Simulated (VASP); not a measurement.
# MgSe (Fm-3m) in VASP: a series of runs

MgSe is run at these levels: PBE; tasks: single point.

Everything below comes from runs of VASP 6.6.1. Logs are shortened: lines on timing, memory, paths and dates and some standing lists are left out, and cuts for length are marked.

## (1) The cell of the first run

Symmetry: Fm-3m, No. 225, cubic system. Conventional cell: a = 5.164 Å, b = 5.164 Å, c = 5.164 Å, α = 90.00°, β = 90.00°, γ = 90.00°. Within 3.4 Å of Mg (site symmetry m-3m) lie 6 Se at 2.58 Å. Within 3.4 Å of Se (site symmetry m-3m) lie 6 Mg at 2.58 Å.

## (2) Single point, PBE (strain -5.6%)

The input, INCAR:

```
SYSTEM = MgSe
ALGO = Normal
EDIFF = 1E-6
ENCUT = 600
GGA = PE
GGA_COMPAT = .False.
ISIF = 2
ISMEAR = -1
LASPH = .True.
LCHARG = .False.
LREAL = .False.
LWAVE = .False.
NBANDS = 11
NELM = 120
PREC = Accurate
SIGMA = 0.02
```

The input, KPOINTS:

```
k-points
0
Gamma
  8 8 8
  0 0 0
```

The input, POSCAR:

```
MgSe
1.0
    0.0000000000      2.5819496659      2.5819496659
    2.5819496659      0.0000000000      2.5819496659
    2.5819496659      2.5819496659      0.0000000000
Mg Se
1 1
Direct
    0.0000000000      0.0000000000      0.0000000000
    0.5000000000      0.5000000000      0.5000000000
```

Potentials or basis: VASP PAW PBE potentials, release 64 (Mg, Se).

On the command line:

```sh
cat potpaw_PBE.64/Mg/POTCAR potpaw_PBE.64/Se/POTCAR > POTCAR
mpirun -np 1 vasp_std > vasp.out
```

OUTCAR:

```text
SYSTEM = MgSe
   EDIFF = 1E-6
   ENCUT = 600
   GGA = PE
   ISIF = 2
   ISMEAR = -1
   LASPH = .True.
   LREAL = .False.
   NELM = 120
   PREC = Accurate

 ion  position               nearest neighbor table
   1  0.000  0.000  0.000-   2 2.58   2 2.58   2 2.58   2 2.58   2 2.58   2 2.58
   2  0.500  0.500  0.500-   1 2.58   1 2.58   1 2.58   1 2.58   1 2.58   1 2.58

  LATTYP: Found a face centered cubic cell.
 ALAT       =     5.1638993318

  Lattice vectors:

 A1 = (   0.0000000000,   2.5819496659,   2.5819496659)
 A2 = (   2.5819496659,   0.0000000000,   2.5819496659)
 A3 = (   2.5819496659,   2.5819496659,   0.0000000000)

Analysis of symmetry for initial positions (statically):
=====================================================================
 Subroutine PRICEL returns:
 Original cell was already a primitive cell.

 Routine SETGRP: Setting up the symmetry group for a
 face centered cubic supercell.

 Subroutine GETGRP returns: Found 48 space group operations
 (whereof 48 operations were pure point group operations)
 out of a pool of 48 trial point group operations.

The static configuration has the point symmetry O_h .

Analysis of symmetry for dynamics (positions and initial velocities):
=====================================================================
 Subroutine PRICEL returns:
 Original cell was already a primitive cell.

 Routine SETGRP: Setting up the symmetry group for a
 face centered cubic supercell.

 Subroutine GETGRP returns: Found 48 space group operations
 (whereof 48 operations were pure point group operations)
 out of a pool of 48 trial point group operations.

The dynamic configuration has the point symmetry O_h .

 Subroutine INISYM returns: Found 48 space group operations
 (whereof 48 operations are pure point group operations),
 and found     1 'primitive' translations

----------------------------------------------------------------------------------------

                                     Primitive cell

  volume of cell :      34.4249

  direct lattice vectors                    reciprocal lattice vectors
     0.000000000  2.581949666  2.581949666    -0.193652110  0.193652110  0.193652110
     2.581949666  0.000000000  2.581949666     0.193652110 -0.193652110  0.193652110
     2.581949666  2.581949666  0.000000000     0.193652110  0.193652110 -0.193652110

  length of vectors
     3.651428235  3.651428235  3.651428235     0.335415293  0.335415293  0.335415293

  position of ions in fractional coordinates (direct lattice)
     0.000000000  0.000000000  0.000000000
     0.500000000  0.500000000  0.500000000

  ion indices of the primitive-cell ions
   primitive index   ion index
                 1           1
                 2           2

----------------------------------------------------------------------------------------

 KPOINTS: k-points

Automatic generation of k-mesh.
 Grid dimensions read from file:
 generate k-points for:    8    8    8

 Generating k-lattice:

  Cartesian coordinates                     Fractional coordinates (reciprocal lattice)
    -0.024206514  0.024206514  0.024206514     0.125000000  0.000000000  0.000000000
     0.024206514 -0.024206514  0.024206514     0.000000000  0.125000000  0.000000000
     0.024206514  0.024206514 -0.024206514     0.000000000  0.000000000  0.125000000

  Length of vectors
     0.041926912  0.041926912  0.041926912

  Shift w.r.t. Gamma in fractional coordinates (k-lattice)
     0.000000000  0.000000000  0.000000000

 Subroutine IBZKPT returns following result:
 ===========================================

 Found     29 irreducible k-points:

 Following reciprocal coordinates:
            Coordinates               Weight
  0.000000  0.000000  0.000000      1.000000
  0.125000  0.000000  0.000000      8.000000
  0.250000  0.000000  0.000000      8.000000
  0.375000  0.000000  0.000000      8.000000
  0.500000  0.000000  0.000000      4.000000
  0.125000  0.125000  0.000000      6.000000
[... 16 lines left out ...]
  0.500000  0.250000  0.125000     48.000000
 -0.375000  0.250000  0.125000     24.000000
 [... further k-points ...]
   k-points           NKPTS =     29   k-points in BZ     NKDIM =     29   number of bands    NBANDS=     11
   number of dos      NEDOS =    301   number of ions     NIONS =      2
   total plane-waves  NPLWV =  27000
   dimension x,y,z NGX =    30 NGY =   30 NGZ =   30
   dimension x,y,z NGXF=    60 NGYF=   60 NGZF=   60
   ions per type =               1   1
   NGX,Y,Z   is equivalent  to a cutoff of  13.66, 13.66, 13.66 a.u.
   NGXF,Y,Z  is equivalent  to a cutoff of  27.32, 27.32, 27.32 a.u.
 SYSTEM =  MgSe
   PREC   = accura    normal or accurate (medium, high low for compatibility)
   ISTART =      0    job   : 0-new  1-cont  2-samecut
   ICHARG =      2    charge: 1-file 2-atom 10-const
   ISPIN  =      1    spin polarized calculation?
   LNONCOLLINEAR =      F non collinear calculations
   LSORBIT =      F    spin-orbit coupling
   LASPH  =      T    aspherical Exc in radial PAW
   ENCUT  =  600.0 eV  44.10 Ry    6.64 a.u.   7.29  7.29  7.29*2*pi/ulx,y,z
   NELM   =    120;   NELMIN=  2; NELMDL= -5     # of ELM steps
   EDIFF  = 0.1E-05   stopping-criterion for ELM
   LREAL  =      F    real-space projection
   EDIFFG = 0.1E-04   stopping-criterion for IOM
   NSW    =      0    number of steps for IOM
   IBRION =     -1    ionic relax: 0-MD 1-quasi-New 2-CG
   NFREE  =      0    steps in history (QN), initial steepest desc. (CG)
   ISIF   =      2    stress and relaxation
   ISYM   =      2    0-nonsym 1-usesym 2-fastsym
   POTIM  = 0.5000    time-step for ionic-motion
   TEBEG  =    0.0;   TEEND  =   0.0 temperature during run
   PSTRESS=    0.0 pullay stress
   NELECT =       8.0000    total number of electrons
   NUPDOWN=      -1.0000    fix difference up-down
   EMIN   =  10.00;   EMAX   =-10.00  energy-range for DOS
   EFERMI =   0.00;   METHOD = LEGACY
   ISMEAR =    -1;   SIGMA  =   0.02  broadening in eV -4-tet -1-fermi 0-gaus
   EFERMI_NEDOS =   21; number of points for ismear=-14 and -15
   IALGO  =     38    algorithm
   IMIX   =      4    mixing-type and parameters
     AMIX     =   0.40;   BMIX     =  1.00
     AMIX_MAG =   1.60;   BMIX_MAG =  1.00
  volume/ion in A,a.u.               =      17.21       116.16
  Fermi-wavevector in a.u.,A,eV,Ry     =   1.006500  1.902009 13.783273  1.013042
  Thomas-Fermi vector in A             =   2.139246
   LORBIT       =      0    0 simple, 1 ext, 2 COOP (PROOUT), +10 PAW based schemes
   GGA     = PE    functional components
   LHFCALC =     F    Hartree Fock is set to
   AEXX    =    0.0000 exact exchange contribution
   IVDW    =     0    specifies the selected vdW correction
   LEPSILON=     F    determine dielectric tensor
   LRPA    =     F    only Hartree local field effects (RPA)
 non-spin polarized calculation
  energy-cutoff  :      600.00
  volume of cell :       34.42
 maximum number of plane-waves:      1174
 NGX is ok and might be reduce to    30

 number of electron       8.0000001 magnetization

 Free energy of the ion-electron system (eV)
  ---------------------------------------------------
  ext. energy  EPLUGINS =         0.00000000
  ---------------------------------------------------
  free energy    TOTEN  =        -7.15488980 eV

  energy without entropy =       -7.15488980  energy(sigma->0) =       -7.15488980

 E-fermi :   5.1100     XC(G=0): -10.1651

 val. band max:        4.7366555637   @ k =   0.0000   0.0000   0.0000
 cond. band min:       6.8044487509   @ k =   0.5000   0.5000   0.0000
 fundamental gap:      2.0677931872
 Fermi energy:         5.1099876257

 k-point     1 :       0.0000    0.0000    0.0000
  band No.  band energies     occupation
      1      -9.2352      2.00000
      2       4.7367      2.00000
      3       4.7367      2.00000
      4       4.7367      2.00000
      5       8.5668      0.00000
      6      12.0334      0.00000
      7      12.0334      0.00000
      8      12.0334      0.00000
      9      14.9743      0.00000
     10      14.9743      0.00000
     11      15.8493      0.00000

 k-point     2 :       0.1250    0.0000    0.0000
  band No.  band energies     occupation
      1      -9.0614      2.00000
      2       3.3907      2.00000
      3       4.5927      2.00000
      4       4.5927      2.00000
      5       9.4060      0.00000
      6      11.9030      0.00000
      7      12.3524      0.00000
      8      12.3524      0.00000
      9      14.0652      0.00000
     10      14.0652      0.00000
     11      16.4639      0.00000

 k-point     3 :       0.2500    0.0000    0.0000
  band No.  band energies     occupation
      1      -8.5848      2.00000
      2       1.2460      2.00000
      3       4.2886      2.00000
      4       4.2886      2.00000
      5       9.3448      0.00000
      6      11.9961      0.00000
      7      11.9961      0.00000
      8      13.5089      0.00000
      9      14.6194      0.00000
     10      14.6194      0.00000
     11      15.5720      0.00000

 k-point     4 :       0.3750    0.0000    0.0000
  band No.  band energies     occupation
      1      -7.9858      2.00000
      2      -0.4904      2.00000
      3       4.0292      2.00000
      4       4.0292      2.00000
      5       8.9101      0.00000
      6      11.2741      0.00000
      7      11.2741      0.00000
      8      14.7538      0.00000
      9      16.0282      0.00000
     10      16.7735      0.00000
     11      16.7735      0.00000

 k-point     5 :       0.5000    0.0000    0.0000
  band No.  band energies     occupation
      1      -7.6777      2.00000
      2      -1.1929      2.00000
      3       3.9317      2.00000
      4       3.9317      2.00000
      5       8.7485      0.00000
      6      11.0082      0.00000
      7      11.0082      0.00000
      8      14.4826      0.00000
      9      17.5744      0.00000
     10      19.4202      0.00000
     11      19.4202      0.00000
[... 211 lines left out ...]
 k-point    21 :       0.5000    0.5000    0.0000
  band No.  band energies     occupation
      1      -7.2171      2.00000
      2      -0.4984      2.00000
      3       2.5089      2.00000
      4       2.5089      2.00000
      5       6.8044      0.00000
      6       8.1409      0.00000
      7      18.0055      0.00000
      8      18.1580      0.00000
      9      18.5134      0.00000
     10      18.5134      0.00000
     11      21.5833      0.00000

 k-point    22 :       0.3750    0.2500    0.1250
  band No.  band energies     occupation
      1      -8.2054      2.00000
      2       0.9518      2.00000
      3       2.7546      2.00000
      4       3.8010      2.00000
      5      10.1905      0.00000
      6      10.6134      0.00000
      7      11.6085      0.00000
      8      13.9982      0.00000
      9      14.7101      0.00000
     10      18.0311      0.00000
     11      18.7334      0.00000

 k-point    23 :       0.5000    0.2500    0.1250
  band No.  band energies     occupation
      1      -7.6910      2.00000
      2      -0.1047      2.00000
      3       2.0983      2.00000
      4       3.3770      2.00000
      5       9.8807      0.00000
      6      10.7700      0.00000
      7      12.2760      0.00000
      8      13.8404      0.00000
      9      16.6273      0.00000
     10      18.2426      0.00000
     11      19.1860      0.00000

 k-point    24 :      -0.3750    0.2500    0.1250
  band No.  band energies     occupation
      1      -7.4372      2.00000
      2      -0.6068      2.00000
      3       1.9361      2.00000
      4       3.1646      2.00000
      5       9.8212      0.00000
      6      10.4627      0.00000
      7      13.0663      0.00000
      8      14.5647      0.00000
      9      16.4501      0.00000
     10      17.7734      0.00000
     11      19.7190      0.00000

 [... further k-points ...]
[... 5 lines left out ...]
  --------------------------------------------------------------------------------------
  -------------------------------------------------------------------------------------
  Total        3.7467655      3.7467655      3.7467655      0.0000000     -0.0000000      0.0000000
  in kB      174.3788421    174.3788421    174.3788421      0.0000000     -0.0000000      0.0000000
  external PRESSURE =     174.3788421 kB  Pullay stress =       0.0000000 kB

 VOLUME and BASIS-vectors are now :
 -----------------------------------------------------------------------------
  energy-cutoff  :      600.00
  volume of cell :       34.42
      direct lattice vectors                 reciprocal lattice vectors
     0.000000000  2.581949666  2.581949666    -0.193652110  0.193652110  0.193652110
     2.581949666  0.000000000  2.581949666     0.193652110 -0.193652110  0.193652110
     2.581949666  2.581949666  0.000000000     0.193652110  0.193652110 -0.193652110

 POSITION                                       TOTAL-FORCE (eV/Angst)
 -----------------------------------------------------------------------------------
      0.00000      0.00000      0.00000         0.000000     -0.000000      0.000000
      2.58195      2.58195      2.58195        -0.000000      0.000000     -0.000000
 -----------------------------------------------------------------------------------
    total drift:                               -0.000000     -0.000000      0.000000

  FREE ENERGIE OF THE ION-ELECTRON SYSTEM (eV)
  ---------------------------------------------------
  free  energy   TOTEN  =        -7.1548897992 eV

  energy  without entropy=       -7.1548897992  energy(sigma->0) =       -7.15488980
```

Wall time 27 s (1 thread of Intel Xeon 8259CL, shared host); peak memory 0.17 GiB.

Results:

```yaml
Free_energy: -7.1549 eV
Pressure: 17.4 GPa
Band_gap_on_the_k_mesh: 2.07 eV (least direct gap 3.83 eV)
```

Caveat: the cell differs from its parent crystal (strain -5.6%); the cell stands under pressure.

## (3) Single point, PBE

This run uses another cell than the first one, of 20.49 Å³/atom.

The input, INCAR:

```
  ALGO = Normal
  EDIFF = 1E-6
  ENCUT = 600
  GGA = PE
  GGA_COMPAT = False
  ISIF = 2
  ISMEAR = -1
  LASPH = True
  LCHARG = False
  LREAL = False
  LWAVE = False
  NBANDS = 11
  NELM = 120
  PREC = Accurate
  SIGMA = 0.02
```

The input, KPOINTS:

```
k-points
0
Gamma
  8 8 8
```

The input, POSCAR:

```
MgSe
1.0
    0.0000000000      2.7362756103      2.7362756103
    2.7362756103      0.0000000000      2.7362756103
    2.7362756103      2.7362756103      0.0000000000
Mg Se
1 1
Direct
    0.0000000000      0.0000000000      0.0000000000
    0.5000000000      0.5000000000      0.5000000000
```

Potentials or basis: VASP PAW PBE potentials, release 64 (Mg, Se).

On the command line:

```sh
cat potpaw_PBE.64/Mg/POTCAR potpaw_PBE.64/Se/POTCAR > POTCAR
mpirun -np 1 vasp_std > vasp.out
```

OUTCAR:

```text
EDIFF = 1E-6
   ENCUT = 600
   GGA = PE
   ISIF = 2
   ISMEAR = -1
   LASPH = True
   LREAL = False
   NELM = 120
   PREC = Accurate

 ion  position               nearest neighbor table
   1  0.000  0.000  0.000-   2 2.74   2 2.74   2 2.74   2 2.74   2 2.74   2 2.74
   2  0.500  0.500  0.500-   1 2.74   1 2.74   1 2.74   1 2.74   1 2.74   1 2.74

  LATTYP: Found a face centered cubic cell.
 ALAT       =     5.4725512206

  Lattice vectors:

 A1 = (   0.0000000000,   2.7362756103,   2.7362756103)
 A2 = (   2.7362756103,   0.0000000000,   2.7362756103)
 A3 = (   2.7362756103,   2.7362756103,   0.0000000000)

Analysis of symmetry for initial positions (statically):
=====================================================================
 Subroutine PRICEL returns:
 Original cell was already a primitive cell.

 Routine SETGRP: Setting up the symmetry group for a
 face centered cubic supercell.

 Subroutine GETGRP returns: Found 48 space group operations
 (whereof 48 operations were pure point group operations)
 out of a pool of 48 trial point group operations.

The static configuration has the point symmetry O_h .

Analysis of symmetry for dynamics (positions and initial velocities):
[... 162 lines left out ...]
 fundamental gap:      1.7819619419
 Fermi energy:         3.5125240387

 k-point     1 :       0.0000    0.0000    0.0000
  band No.  band energies     occupation
      1      -9.7502      2.00000
      2       3.1287      2.00000
      3       3.1287      2.00000
      4       3.1287      2.00000
      5       5.6467      0.00000
      6      10.5445      0.00000
      7      10.5445      0.00000
      8      10.5445      0.00000
      9      13.0772      0.00000
     10      13.0772      0.00000
     11      14.0930      0.00000
[... 309 lines left out ...]
 k-point    24 :      -0.3750    0.2500    0.1250
  band No.  band energies     occupation
      1      -8.4915      2.00000
      2      -1.2442      2.00000
      3       0.9375      2.00000
      4       1.9353      2.00000
      5       7.8416      0.00000
      6       8.5271      0.00000
      7      10.8479      0.00000
      8      12.1468      0.00000
      9      14.1526      0.00000
     10      14.7962      0.00000
     11      17.1779      0.00000

 [... further k-points ...]
[... 5 lines left out ...]
  --------------------------------------------------------------------------------------
  -------------------------------------------------------------------------------------
  Total        0.2838376      0.2838376      0.2838376      0.0000000      0.0000000     -0.0000000
  in kB       11.0986732     11.0986732     11.0986732      0.0000000      0.0000000     -0.0000000
  external PRESSURE =      11.0986732 kB  Pullay stress =       0.0000000 kB

 VOLUME and BASIS-vectors are now :
 -----------------------------------------------------------------------------
  energy-cutoff  :      600.00
  volume of cell :       40.97
      direct lattice vectors                 reciprocal lattice vectors
     0.000000000  2.736275610  2.736275610    -0.182730131  0.182730131  0.182730131
     2.736275610  0.000000000  2.736275610     0.182730131 -0.182730131  0.182730131
     2.736275610  2.736275610  0.000000000     0.182730131  0.182730131 -0.182730131

 POSITION                                       TOTAL-FORCE (eV/Angst)
 -----------------------------------------------------------------------------------
      0.00000      0.00000      0.00000        -0.000000      0.000000      0.000000
      2.73628      2.73628      2.73628         0.000000     -0.000000     -0.000000
 -----------------------------------------------------------------------------------
    total drift:                               -0.000000     -0.000000      0.000000

  FREE ENERGIE OF THE ION-ELECTRON SYSTEM (eV)
  ---------------------------------------------------
  free  energy   TOTEN  =        -7.4880452275 eV

  energy  without entropy=       -7.4880452275  energy(sigma->0) =       -7.48804523
```

OSZICAR:

```text
N       E                     dE             d eps       ncg     rms          rms(c)
DAV:   1     0.264667110335E+02    0.26467E+02   -0.36189E+03   654   0.647E+02
DAV:   2    -0.608653333841E+01   -0.32553E+02   -0.30561E+02   788   0.106E+02
DAV:   3    -0.778364599470E+01   -0.16971E+01   -0.16939E+01   789   0.246E+01
DAV:   4    -0.779234143147E+01   -0.86954E-02   -0.86948E-02   709   0.207E+00
DAV:   5    -0.779239706108E+01   -0.55630E-04   -0.55629E-04   760   0.165E-01    0.297E+00
DAV:   6    -0.753133298787E+01    0.26106E+00   -0.46025E-01   698   0.253E+00    0.187E+00
DAV:   7    -0.748859503752E+01    0.42738E-01   -0.20801E-01   731   0.183E+00    0.940E-01
DAV:   8    -0.748813946029E+01    0.45558E-03   -0.10034E-02   683   0.531E-01    0.254E-01
DAV:   9    -0.748803700166E+01    0.10246E-03   -0.30370E-04   728   0.924E-02    0.119E-01
DAV:  10    -0.748804820237E+01   -0.11201E-04   -0.13986E-04   710   0.508E-02    0.238E-02
DAV:  11    -0.748804501974E+01    0.31826E-05   -0.19584E-05   719   0.178E-02    0.580E-03
DAV:  12    -0.748804522751E+01   -0.20777E-06   -0.66550E-07   404   0.482E-03
   1 F= -.74880452E+01 E0= -.74880452E+01  d E =-.249460E-10
```

stdout:

```text
POSCAR found type information on POSCAR MgSe
 POSCAR found :  2 types and       2 ions
 scaLAPACK will be used
 LDA part: xc-table for (Slater+PW92), standard interpolation
 POSCAR, INCAR and KPOINTS ok, starting setup
 FFT: planning ... GRIDC
 FFT: planning ... GRID_SOFT
 FFT: planning ... GRID
 WAVECAR not read
 entering main loop
```

Run time: 25 s. Hardware: 1 thread of Intel Xeon 8259CL, shared host; peak memory 0.18 GiB.

What came out:

```yaml
Free_energy: -7.4880 eV
Pressure: 1.1 GPa
Band_gap_on_the_k_mesh: 1.78 eV (least direct gap 2.52 eV)
```
